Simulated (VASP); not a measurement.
# MgSe (P6_3mc) in VASP: single point with PBE

Aim: the single point of MgSe with PBE.

All numbers are computed with VASP 6.6.1; they aren't measurements. Logs are shortened: lines on timing, memory, paths and dates and some standing lists are left out, and cuts for length are marked.

### 1 The cell of the first run

Symmetry: P6_3mc, No. 186, hexagonal system. Conventional cell: a = 4.221 Å, b = 4.221 Å, c = 6.817 Å, α = 90.00°, β = 90.00°, γ = 120.00°. Se (site symmetry 3m) has 4 Mg at 2.57 to 2.58 Å within 3.4 Å. Within 3.4 Å of Mg (site symmetry 3m) lie 4 Se at 2.57 to 2.58 Å.

### 2 Single point, PBE

Contents of INCAR:

```
SYSTEM = MgSe
ALGO = Normal ; EDIFF = 1E-6
ENCUT = 600 ; GGA = PE
GGA_COMPAT = .FALSE. ; ISIF = 2
ISMEAR = -1 ; LASPH = .TRUE.
LCHARG = .TRUE. ; LELF = .TRUE.
LREAL = .FALSE. ; LVHAR = .TRUE.
LWAVE = .FALSE. ; NBANDS = 16
NELM = 120 ; PREC = Accurate
SIGMA = 0.03
```

Contents of KPOINTS:

```
k-points
0
G
  4 4 2
  0 0 0
```

Contents of POSCAR:

```
MgSe
1.0
    4.2214672133      0.0000000000      0.0000000000
   -2.1107336067      3.6558978480      0.0000000000
    0.0000000000      0.0000000000      6.8167178300
Se Mg
2 2
Direct
    0.3333333333      0.6666666667      0.3766877600
    0.6666666667      0.3333333333      0.8766877600
    0.3333333333      0.6666666667      0.9983122400
    0.6666666667      0.3333333333      0.4983122400
```

Potentials or basis: VASP PAW PBE potentials, release 64 (Se, Mg).

The run is started by

```bash
> cat potpaw_PBE.64/Se/POTCAR potpaw_PBE.64/Mg/POTCAR > POTCAR
> mpirun -np 1 vasp_std > vasp.out
```

OUTCAR:

```text
SYSTEM = MgSe
   EDIFF = 1E-6
   ENCUT = 600
   GGA = PE
   ISIF = 2
   ISMEAR = -1
   LASPH = .TRUE.
   LREAL = .FALSE.
   NELM = 120
   PREC = Accurate

 ion  position               nearest neighbor table
   1  0.333  0.667  0.377-   4 2.57   4 2.57   4 2.57   3 2.58
   2  0.667  0.333  0.877-   3 2.57   3 2.57   3 2.57   4 2.58
   3  0.333  0.667  0.998-   2 2.57   2 2.57   2 2.57   1 2.58
   4  0.667  0.333  0.498-   1 2.57   1 2.57   1 2.57   2 2.58

  LATTYP: Found a hexagonal cell.
 ALAT       =     4.2214672133
 C/A-ratio  =     1.6147745524

  Lattice vectors:

 A1 = (   4.2214672133,   0.0000000000,   0.0000000000)
 A2 = (  -2.1107336067,   3.6558978480,   0.0000000000)
 A3 = (   0.0000000000,   0.0000000000,   6.8167178300)

Analysis of symmetry for initial positions (statically):
=====================================================================
 Subroutine PRICEL returns:
 Original cell was already a primitive cell.

 Routine SETGRP: Setting up the symmetry group for a
 hexagonal supercell.

 Subroutine GETGRP returns: Found 12 space group operations
 (whereof  6 operations were pure point group operations)
 out of a pool of 24 trial point group operations.

The static configuration has the point symmetry C_3v.
 The point group associated with its full space group is C_6v.

Analysis of symmetry for dynamics (positions and initial velocities):
=====================================================================
 Subroutine PRICEL returns:
 Original cell was already a primitive cell.

 Routine SETGRP: Setting up the symmetry group for a
 hexagonal supercell.

 Subroutine GETGRP returns: Found 12 space group operations
 (whereof  6 operations were pure point group operations)
 out of a pool of 24 trial point group operations.

The dynamic configuration has the point symmetry C_3v.
 The point group associated with its full space group is C_6v.

 Subroutine INISYM returns: Found 12 space group operations
 (whereof  6 operations are pure point group operations),
 and found     1 'primitive' translations

----------------------------------------------------------------------------------------

                                     Primitive cell

  volume of cell :     105.2041

  direct lattice vectors                    reciprocal lattice vectors
     4.221467213  0.000000000  0.000000000     0.236884464  0.136765309  0.000000000
    -2.110733607  3.655897848  0.000000000     0.000000000  0.273530619  0.000000000
     0.000000000  0.000000000  6.816717830     0.000000000  0.000000000  0.146698165

  length of vectors
[... 66 lines left out ...]
   LASPH  =      T    aspherical Exc in radial PAW
   ENCUT  =  600.0 eV  44.10 Ry    6.64 a.u.   8.43  8.43 13.61*2*pi/ulx,y,z
   NELM   =    120;   NELMIN=  2; NELMDL= -5     # of ELM steps
   EDIFF  = 0.1E-05   stopping-criterion for ELM
   LREAL  =      F    real-space projection
[... 7 lines left out ...]
   TEBEG  =    0.0;   TEEND  =   0.0 temperature during run
   PSTRESS=    0.0 pullay stress
   NELECT =      16.0000    total number of electrons
   NUPDOWN=      -1.0000    fix difference up-down
   EMIN   =  10.00;   EMAX   =-10.00  energy-range for DOS
   EFERMI =   0.00;   METHOD = LEGACY
   ISMEAR =    -1;   SIGMA  =   0.03  broadening in eV -4-tet -1-fermi 0-gaus
   EFERMI_NEDOS =   21; number of points for ismear=-14 and -15
   IALGO  =     38    algorithm
   IMIX   =      4    mixing-type and parameters
     AMIX     =   0.40;   BMIX     =  1.00
     AMIX_MAG =   1.60;   BMIX_MAG =  1.00
  volume/ion in A,a.u.               =      26.30       177.49
  Fermi-wavevector in a.u.,A,eV,Ry     =   0.873851  1.651338 10.389613  0.763615
  Thomas-Fermi vector in A             =   1.993299
   LORBIT       =      0    0 simple, 1 ext, 2 COOP (PROOUT), +10 PAW based schemes
   GGA     = PE    functional components
   LHFCALC =     F    Hartree Fock is set to
   AEXX    =    0.0000 exact exchange contribution
   IVDW    =     0    specifies the selected vdW correction
   LEPSILON=     F    determine dielectric tensor
   LRPA    =     F    only Hartree local field effects (RPA)
 non-spin polarized calculation
  energy-cutoff  :      600.00
  volume of cell :      105.20
 maximum number of plane-waves:      3556
 NGX is ok and might be reduce to    36
   NGX = 17   NGY = 17   NGZ = 27

 number of electron      15.9999999 magnetization

 Free energy of the ion-electron system (eV)
  ---------------------------------------------------
  ext. energy  EPLUGINS =         0.00000000
  ---------------------------------------------------
  free energy    TOTEN  =       -15.03056559 eV

  energy without entropy =      -15.03056559  energy(sigma->0) =      -15.03056559

 E-fermi :   1.3608     XC(G=0):  -8.1683

 val. band max:        0.7346158499   @ k =   0.0000   0.0000   0.0000
 cond. band min:       3.3908129476   @ k =   0.0000   0.0000   0.0000
 fundamental gap:      2.6561970977
 Fermi energy:         1.3608410124

 k-point     1 :       0.0000    0.0000    0.0000
  band No.  band energies     occupation
      1     -10.9325      2.00000
      2     -10.3526      2.00000
      3      -2.5193      2.00000
      4       0.2340      2.00000
      5       0.2340      2.00000
      6       0.6738      2.00000
[... 129 lines left out ...]
      3      -2.1314      2.00000
      4      -2.1314      2.00000
      5      -0.8422      2.00000
      6      -0.8422      2.00000
[... 8 lines left out ...]
     15       8.8340      0.00000
     16       8.8340      0.00000

------------------------ aborting loop because EDIFF is reached ----------------------------------------

  FORCE on cell =-STRESS in cart. coord.  units (eV):
  Direction    XX          YY          ZZ          XY          YZ          ZX
  --------------------------------------------------------------------------------------
  -------------------------------------------------------------------------------------
  Total        0.7833049      0.7833049      0.6549501     -0.0000000      0.0000000      0.0000000
  in kB       11.9291269     11.9291269      9.9743825     -0.0000000      0.0000000      0.0000000
  external PRESSURE =      11.2775454 kB  Pullay stress =       0.0000000 kB

 VOLUME and BASIS-vectors are now :
 -----------------------------------------------------------------------------
  energy-cutoff  :      600.00
  volume of cell :      105.20
      direct lattice vectors                 reciprocal lattice vectors
     4.221467213  0.000000000  0.000000000     0.236884464  0.136765309  0.000000000
    -2.110733607  3.655897848  0.000000000     0.000000000  0.273530619  0.000000000
     0.000000000  0.000000000  6.816717830     0.000000000  0.000000000  0.146698165

 POSITION                                       TOTAL-FORCE (eV/Angst)
 -----------------------------------------------------------------------------------
     -0.00000      2.43727      2.56777         0.000000      0.000000      0.010858
      2.11073      1.21863      5.97613        -0.000000     -0.000000      0.010858
     -0.00000      2.43727      6.80521        -0.000000     -0.000000     -0.010858
      2.11073      1.21863      3.39685        -0.000000     -0.000000     -0.010858
 -----------------------------------------------------------------------------------
    total drift:                               -0.000000     -0.000000     -0.000310

  FREE ENERGIE OF THE ION-ELECTRON SYSTEM (eV)
  ---------------------------------------------------
  free  energy   TOTEN  =       -15.0305655922 eV

  energy  without entropy=      -15.0305655922  energy(sigma->0) =      -15.03056559
```

OSZICAR:

```text
N       E                     dE             d eps       ncg     rms          rms(c)
DAV:   1     0.678114330354E+02    0.67811E+02   -0.61494E+03   256   0.886E+02
DAV:   2    -0.932510781430E+01   -0.77137E+02   -0.69153E+02   376   0.133E+02
DAV:   3    -0.156656013748E+02   -0.63405E+01   -0.63157E+01   344   0.426E+01
DAV:   4    -0.157319465876E+02   -0.66345E-01   -0.66341E-01   296   0.520E+00
DAV:   5    -0.157325906677E+02   -0.64408E-03   -0.64408E-03   328   0.530E-01    0.424E+00
DAV:   6    -0.150870729677E+02    0.64552E+00   -0.85286E-01   296   0.401E+00    0.260E+00
DAV:   7    -0.150184571081E+02    0.68616E-01   -0.37368E-01   328   0.266E+00    0.139E+00
DAV:   8    -0.150306121714E+02   -0.12155E-01   -0.18936E-02   264   0.824E-01    0.429E-01
DAV:   9    -0.150301845176E+02    0.42765E-03   -0.48954E-04   296   0.134E-01    0.233E-01
DAV:  10    -0.150305773952E+02   -0.39288E-03   -0.15133E-03   264   0.169E-01    0.658E-02
DAV:  11    -0.150305605366E+02    0.16859E-04   -0.13795E-04   320   0.562E-02    0.376E-02
DAV:  12    -0.150305654256E+02   -0.48889E-05   -0.34374E-05   280   0.269E-02    0.916E-03
DAV:  13    -0.150305655922E+02   -0.16665E-06   -0.78874E-07   272   0.453E-03
   1 F= -.15030566E+02 E0= -.15030566E+02  d E =-.455509E-10
```

stdout:

```text
POSCAR found type information on POSCAR SeMg
 POSCAR found :  2 types and       4 ions
 scaLAPACK will be used
 LDA part: xc-table for (Slater+PW92), standard interpolation
 POSCAR, INCAR and KPOINTS ok, starting setup
 FFT: planning ... GRIDC
 FFT: planning ... GRID_SOFT
 FFT: planning ... GRID
 WAVECAR not read
 entering main loop
```

Wall time 50 s (1 thread of AMD EPYC 7R43 (Zen 3), shared host); peak memory 0.19 GiB.

What came out:

| Quantity | Value |
| --- | --- |
| Free energy | -15.0306 eV |
| Pressure | 1.1 GPa |
| Largest force | 0.011 eV/Å |
| Band gap on the k mesh | 2.66 eV |

Forces on the atoms (eV/Å):
```
Se   0.000  0.000  0.011
Se   0.000  0.000  0.011
Mg   0.000  0.000 -0.011
Mg   0.000  0.000 -0.011
```

Stress tensor (GPa, compression positive):
```
1.19 0.00 0.00
0.00 1.19 0.00
0.00 0.00 1.00
```

Caveat: the k points lie up to 0.46 Å⁻¹ apart.
